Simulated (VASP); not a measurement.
Ti:

```
Ti
1.0
     0.00000    2.05648    2.05648
     2.05648    0.00000    2.05648
     2.05648    2.05648    0.00000
Ti
1
Direct
  0.00000 0.00000 0.00000
```

Program: VASP 6.6.1. Alike in all runs: cell as given; k mesh 14 × 14 × 14; smearing fermi-dirac 0.05 eV.

Problem. Order these runs on this cell by their pressure, lowest first.
A. level PBE; potentials or basis VASP PAW PBE potentials, release 64 (Ti_sv); spin non-collinear, zero start, SOC; cutoff (eV) 500
B. level PBEsol; potentials or basis VASP PAW PBE potentials, release 64 (Ti_sv); spin off; cutoff (eV) 520
C. level LDA; potentials or basis VASP PAW LDA potentials, release 64 (Ti_sv); spin off; cutoff (eV) 400
D. level PBE+U; potentials or basis VASP PAW PBE potentials, release 64 (Ti_sv); spin off; U Ti d U = 1.0 eV; cutoff (eV) 500

Solution. C (-9.4 GPa), B (-4.6 GPa), A (-0.4 GPa), D (2.2 GPa).

Caveats: the PAW data sets were made with another functional, which shifts forces and pressure a little (some runs); U without spin polarisation on a metal has little footing (some runs); the U is typed as a test and isn't derived for this compound (some runs).

Time and hardware: 4 timed runs behind this took 12 to 89 s of wall time each, on one MPI rank of Intel Xeon 6975P-C or Intel Xeon 8259CL. For example: PBE+U single point, 12 s; PBEsol single point, 35 s; PBE single point with spin-orbit coupling, 89 s. The times give a sense of scale, and aren't a controlled comparison. The hosts were shared with other jobs.
